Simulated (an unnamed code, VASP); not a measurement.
Two plane-wave programs on AlP

```xyz
2
Lattice="0.0000 2.7169 2.7169 2.7169 0.0000 2.7169 2.7169 2.7169 0.0000" Properties=species:S:1:pos:R:3 pbc="T T T"
Al    0.0000    0.0000    0.0000
P     1.3584    1.3584    1.3584
```

Alike in both runs: functional LDA; k mesh 8 × 8 × 8; occupations gaussian, width 0.02 eV; no spin polarisation.

The unnamed code relaxed the structure, and its values are those at the end. VASP's run is a single point on that final structure, the one shown.

```csv
,VASP,unnamed code
version,VASP 6.6.1,unnamed code
potentials or method,"VASP PAW LDA potentials, release 64 (Al, P), cutoff 500 eV","scalar-relativistic, plane waves, PAW"
valence electrons in the cell,8,8
```

|  | VASP | unnamed code | unnamed code less VASP |
| --- | --- | --- | --- |
| gap on the k mesh at the Fermi level (eV) | 1.41 | 1.42 | +0.005 |
| least direct gap on the mesh (eV) | 3.24 | 3.23 | -0.016 |
| pressure (GPa) | 0.1 | 0.0 | -0.05 |

LDA's correlation is that of Perdew and Zunger in VASP and of Perdew and Wang (1992) in the unnamed code.

How long it took:

|  | unnamed code | VASP |
| --- | --- | --- |
| wall time | 1.1 s | not given |
| run on | 4 threads | 1 core |
| processor | Intel Xeon Platinum 8488C (Sapphire Rapids) | Intel Xeon 6975P-C (Granite Rapids) |
| launch command | `dft run input.yaml --threads 4 --pin off --max-ram 10240MiB --backend cpu --events-out ev --progress --plain --runs-dir out` | `mpirun -np 1 vasp_std > vasp.out` |

Each run was timed once on a host shared with other jobs, which can slow it. The unnamed code's time covers its whole relaxation, of 4 steps. The unnamed code was a development build.
